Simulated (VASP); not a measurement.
# SBr2 in VASP: single point with PBE

Aim: the single point of SBr2 with PBE.

Everything below comes from runs of VASP 6.6.1. Logs are shortened: lines on timing, memory, paths and dates and some standing lists are left out, and cuts for length are marked.

### Step 1. The cell of the first run

The typed cell holds 3 atoms: a = 3.896 Å, b = 3.896 Å, c = 6.296 Å, α = 90.00°, β = 90.00°, γ = 60.00°.

### Step 2. Single point, PBE

Input file INCAR:

```
PREC = Accurate ; ENCUT = 500
EDIFF = 1E-6 ; ISMEAR = 1
SIGMA = 0.0218 ; LREAL = False
LASPH = True ; NELM = 120
ALGO = Normal ; ISIF = 2
LWAVE = False ; LCHARG = False
GGA = PE ; NBANDS = 17
GGA_COMPAT = False
```

Input file KPOINTS:

```
regular mesh
0
Gamma
  8 8 4
```

Input file POSCAR:

```
SBr2
1.0
    1.9477650000      3.3736250000      0.0000000000
   -1.9477650000      3.3736250000      0.0000000000
    0.0000000000      0.0000000000      6.2958140000
S Br
1 2
Direct
    0.0000000000      0.0000000000      0.0000000000
    0.3333000000      0.3334000000      0.2492000000
    0.6667000000      0.6666000000      0.7508000000
```

Potentials or basis: VASP PAW PBE potentials, release 64 (S, Br).

Run with:

```
$ cat potpaw_PBE.64/S/POTCAR potpaw_PBE.64/Br/POTCAR > POTCAR
$ mpirun -np 1 vasp_std > vasp.out
```

OUTCAR:

```text
PREC = Accurate
   ENCUT = 500
   EDIFF = 1E-6
   ISMEAR = 1
   LREAL = False
   LASPH = True
   NELM = 120
   ISIF = 2
   GGA = PE

 ion  position               nearest neighbor table
   1  0.000  0.000  0.000-   3 2.74   2 2.74   3 2.74   2 2.74   3 2.74   2 2.74
   2  0.333  0.333  0.249-   1 2.74   1 2.74   1 2.74
   3  0.667  0.667  0.751-   1 2.74   1 2.74   1 2.74

  LATTYP: Found a hexagonal cell.
 ALAT       =     3.8955274528
 C/A-ratio  =     1.6161647110

  Lattice vectors:

 A1 = (   1.9477650000,  -3.3736250000,   0.0000000000)
 A2 = (   1.9477650000,   3.3736250000,   0.0000000000)
 A3 = (   0.0000000000,   0.0000000000,   6.2958140000)

Analysis of symmetry for initial positions (statically):
=====================================================================
 Subroutine PRICEL returns:
 Original cell was already a primitive cell.

 Routine SETGRP: Setting up the symmetry group for a
 hexagonal supercell.

 Subroutine GETGRP returns: Found  4 space group operations
 (whereof  4 operations were pure point group operations)
 out of a pool of 24 trial point group operations.

The static configuration has the point symmetry C_2h.

Analysis of symmetry for dynamics (positions and initial velocities):
=====================================================================
 Subroutine PRICEL returns:
 Original cell was already a primitive cell.

 Routine SETGRP: Setting up the symmetry group for a
 hexagonal supercell.

 Subroutine GETGRP returns: Found  4 space group operations
 (whereof  4 operations were pure point group operations)
 out of a pool of 24 trial point group operations.

The dynamic configuration has the point symmetry C_2h.

 Subroutine INISYM returns: Found  4 space group operations
 (whereof  4 operations are pure point group operations),
 and found     1 'primitive' translations

----------------------------------------------------------------------------------------

                                     Primitive cell

  volume of cell :      82.7399

  direct lattice vectors                    reciprocal lattice vectors
     1.947765000  3.373625000  0.000000000     0.256704479  0.148208529  0.000000000
    -1.947765000  3.373625000  0.000000000    -0.256704479  0.148208529  0.000000000
     0.000000000  0.000000000  6.295814000     0.000000000  0.000000000  0.158835696

  length of vectors
     3.895527453  3.895527453  6.295814000     0.296416865  0.296416865  0.158835696

[... 83 lines left out ...]
   LREAL  =      F    real-space projection
   EDIFFG = 0.1E-04   stopping-criterion for IOM
   NSW    =      0    number of steps for IOM
   IBRION =     -1    ionic relax: 0-MD 1-quasi-New 2-CG
   NFREE  =      0    steps in history (QN), initial steepest desc. (CG)
   ISIF   =      2    stress and relaxation
   ISYM   =      2    0-nonsym 1-usesym 2-fastsym
   POTIM  = 0.5000    time-step for ionic-motion
   TEBEG  =    0.0;   TEEND  =   0.0 temperature during run
   PSTRESS=    0.0 pullay stress
   NELECT =      20.0000    total number of electrons
   NUPDOWN=      -1.0000    fix difference up-down
   EMIN   =  10.00;   EMAX   =-10.00  energy-range for DOS
   EFERMI =   0.00;   METHOD = LEGACY
   ISMEAR =     1;   SIGMA  =   0.02  broadening in eV -4-tet -1-fermi 0-gaus
   EFERMI_NEDOS =   21; number of points for ismear=-14 and -15
   IALGO  =     38    algorithm
   IMIX   =      4    mixing-type and parameters
     AMIX     =   0.40;   BMIX     =  1.00
     AMIX_MAG =   1.60;   BMIX_MAG =  1.00
  volume/ion in A,a.u.               =      27.58       186.12
  Fermi-wavevector in a.u.,A,eV,Ry     =   1.019795  1.927134 14.149825  1.039983
  Thomas-Fermi vector in A             =   2.153329
   LORBIT       =      0    0 simple, 1 ext, 2 COOP (PROOUT), +10 PAW based schemes
   GGA     = PE    functional components
   LHFCALC =     F    Hartree Fock is set to
   AEXX    =    0.0000 exact exchange contribution
   IVDW    =     0    specifies the selected vdW correction
   LEPSILON=     F    determine dielectric tensor
   LRPA    =     F    only Hartree local field effects (RPA)
 non-spin polarized calculation
 Methfessel and Paxton  Order N= 1 SIGMA  =   0.02
  energy-cutoff  :      500.00
  volume of cell :       82.74
 maximum number of plane-waves:      2116
   NGX = 15   NGY = 15   NGZ = 23

 number of electron      19.9999998 magnetization

 Free energy of the ion-electron system (eV)
  ---------------------------------------------------
  ext. energy  EPLUGINS =         0.00000000
  ---------------------------------------------------
  free energy    TOTEN  =        -5.41950111 eV

  energy without entropy =       -5.41939314  energy(sigma->0) =       -5.41946512

 E-fermi :   2.4341     XC(G=0):  -8.6353

 val. band max:        2.4197298453   @ k =   0.5000   0.2500   0.2500
 cond. band min:       2.4359188210   @ k =   0.1250  -0.2500   0.2500
 fundamental gap:      0.0161889757
 Fermi energy:         2.4341282332

 k-point     1 :       0.0000    0.0000    0.0000
  band No.  band energies     occupation
      1     -14.0535      2.00000
      2     -12.8466      2.00000
      3      -9.5227      2.00000
      4      -1.0399      2.00000
      5      -1.0382      2.00000
      6      -0.9377      2.00000
[... 457 lines left out ...]
      4      -1.8456      2.00000
      5      -1.2868      2.00000
      6      -1.1406      2.00000
[... 9 lines left out ...]
     16      10.2642      0.00000
     17      10.9530      0.00000

 [... further k-points ...]

------------------------ aborting loop because EDIFF is reached ----------------------------------------

  FORCE on cell =-STRESS in cart. coord.  units (eV):
  Direction    XX          YY          ZZ          XY          YZ          ZX
  --------------------------------------------------------------------------------------
  -------------------------------------------------------------------------------------
  Total        1.3892250      1.3949465     -0.5926953      0.0049571      0.0038165     -0.0066104
  in kB       26.9009686     27.0117599    -11.4769586      0.0959888      0.0739029     -0.1280044
  external PRESSURE =      14.1452566 kB  Pullay stress =       0.0000000 kB

 VOLUME and BASIS-vectors are now :
 -----------------------------------------------------------------------------
  energy-cutoff  :      500.00
  volume of cell :       82.74
      direct lattice vectors                 reciprocal lattice vectors
     1.947765000  3.373625000  0.000000000     0.256704479  0.148208529  0.000000000
    -1.947765000  3.373625000  0.000000000    -0.256704479  0.148208529  0.000000000
     0.000000000  0.000000000  6.295814000     0.000000000  0.000000000  0.158835696

 POSITION                                       TOTAL-FORCE (eV/Angst)
 -----------------------------------------------------------------------------------
      0.00000      0.00000      0.00000         0.000000      0.000000      0.000000
     -0.00019      2.24920      1.56892        -0.002118      0.001223     -0.202336
      0.00019      4.49805      4.72690         0.002118     -0.001223      0.202336
 -----------------------------------------------------------------------------------
    total drift:                                0.000000      0.000000      0.000000

  FREE ENERGIE OF THE ION-ELECTRON SYSTEM (eV)
  ---------------------------------------------------
  free  energy   TOTEN  =        -5.4195011131 eV

  energy  without entropy=       -5.4193931385  energy(sigma->0) =       -5.41946512
```

OSZICAR:

```text
N       E                     dE             d eps       ncg     rms          rms(c)
DAV:   1     0.104220318107E+03    0.10422E+03   -0.82333E+03  2652   0.950E+02
DAV:   2     0.108209742038E+01   -0.10314E+03   -0.10040E+03  3506   0.173E+02
DAV:   3    -0.538087104900E+01   -0.64630E+01   -0.63862E+01  3144   0.478E+01
DAV:   4    -0.543849526084E+01   -0.57624E-01   -0.57580E-01  3624   0.528E+00
DAV:   5    -0.543915871109E+01   -0.66345E-03   -0.66341E-03  3413   0.558E-01    0.111E+01
DAV:   6    -0.541557426906E+01    0.23584E-01   -0.54798E-02  3289   0.162E+00    0.663E+00
DAV:   7    -0.542079606031E+01   -0.52218E-02   -0.27197E-02  3286   0.110E+00    0.873E-01
DAV:   8    -0.541949238608E+01    0.13037E-02   -0.29404E-03  3206   0.438E-01    0.127E-01
DAV:   9    -0.541949230694E+01    0.79143E-07   -0.93346E-04  3403   0.182E-01    0.876E-02
DAV:  10    -0.541950048088E+01   -0.81739E-05   -0.70309E-05  3391   0.513E-02    0.595E-02
DAV:  11    -0.541950111306E+01   -0.63218E-06   -0.92190E-06  3361   0.189E-02
   1 F= -.54195011E+01 E0= -.54194651E+01  d E =-.107975E-03
```

It took 68 s on 1 thread of Intel Xeon (Emerald Rapids), shared host; peak memory 0.24 GiB.

What came out:

```yaml
Free_energy: -5.4195 eV
Pressure: 1.4 GPa
Largest_force: 0.202 eV/Å
Band_gap_on_the_k_mesh: zero (bands 10 and 11 overlap by 1.05 eV)
```

Forces in eV/Å, atoms in the order of the input:
```
S    0.000  0.000  0.000
Br  -0.002  0.001 -0.202
Br   0.002 -0.001  0.202
```
